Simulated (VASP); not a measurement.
Wanted: the native input for a VASP 6.6.1 run.

| Item | Value |
| --- | --- |
| Task | single point |
| Functional | PBE |
| Dispersion | D3(BJ) |
| Potentials or basis | VASP PAW PBE potentials, release 64 (S, Ta_pv, O, Zr_sv, C) |
| Cutoff | 520 eV |
| k mesh | 12 × 12 × 1 |
| Occupations | gaussian, width 0.04 eV |
| Spin | no spin polarisation |
| Dipole correction | yes |
| Further INCAR settings | ALGO = Normal; EDIFF = 1e-06; NBANDS = 42; NELMDL = -8 |

The structure of Zr2TaCS2O2 (an interface model) lies in POSCAR:

```
Zr2TaCS2O2
1.0
    3.2912912911      0.0000000000      0.0000000000
   -1.6456456456      2.8503418694      0.0000000000
    0.0000000000      0.0000000000     25.9200000000
S Ta O Zr C
2 1 2 2 1
Direct
    0.6666666667      0.3333333333      0.2999038160
    0.6666666667      0.3333333333      0.4212069505
    0.3333333333      0.6666666667      0.3606674603
    0.0000000000      0.0000000000      0.5263930623
    0.3333333333      0.6666666667      0.7046140068
    0.3333333333      0.6666666667      0.5612005528
    0.0000000000      0.0000000000      0.6689593104
    0.6666666667      0.3333333333      0.6152338532
```

One way to write it, as run:

INCAR

```
PREC = Accurate ; ENCUT = 520
EDIFF = 1E-6 ; ISMEAR = 0
SIGMA = 0.04 ; LREAL = F
LASPH = T ; NELM = 120
ALGO = Normal ; ISIF = 2
LWAVE = F ; LCHARG = F
LDIPOL = T ; IDIPOL = 3
DIPOL = 0.5 0.5 0.520 ; GGA = PE
IVDW = 12 ; NBANDS = 42
GGA_COMPAT = F ; NELMDL = -8
```

KPOINTS

```
regular mesh
0
Gamma
  12 12 1
```

Potentials or basis: VASP PAW PBE potentials, release 64 (S, Ta_pv, O, Zr_sv, C).

The run is started by

```bash
$ cat potpaw_PBE.64/S/POTCAR potpaw_PBE.64/Ta_pv/POTCAR potpaw_PBE.64/O/POTCAR potpaw_PBE.64/Zr_sv/POTCAR potpaw_PBE.64/C/POTCAR > POTCAR
$ mpirun -np 1 vasp_std > vasp.out
```

Results of the run:

```json
{
  "Largest force": "0.035 eV/Å",
  "Band gap on the k mesh": "zero (an odd number of electrons rules out a gap without spin polarisation)",
  "Dispersion energy per atom": "-0.284 eV"
}
```

Caveat: spin-orbit coupling is left out, which moves the levels of the heavy elements; an odd number of electrons without spin polarisation forces a metal; a magnetic or distorted state may lie lower.

Wall time 6.2 min on 1 thread of Intel(R) Xeon(R) Processor (Emerald Rapids), on a shared host, peak memory 0.47 GiB.
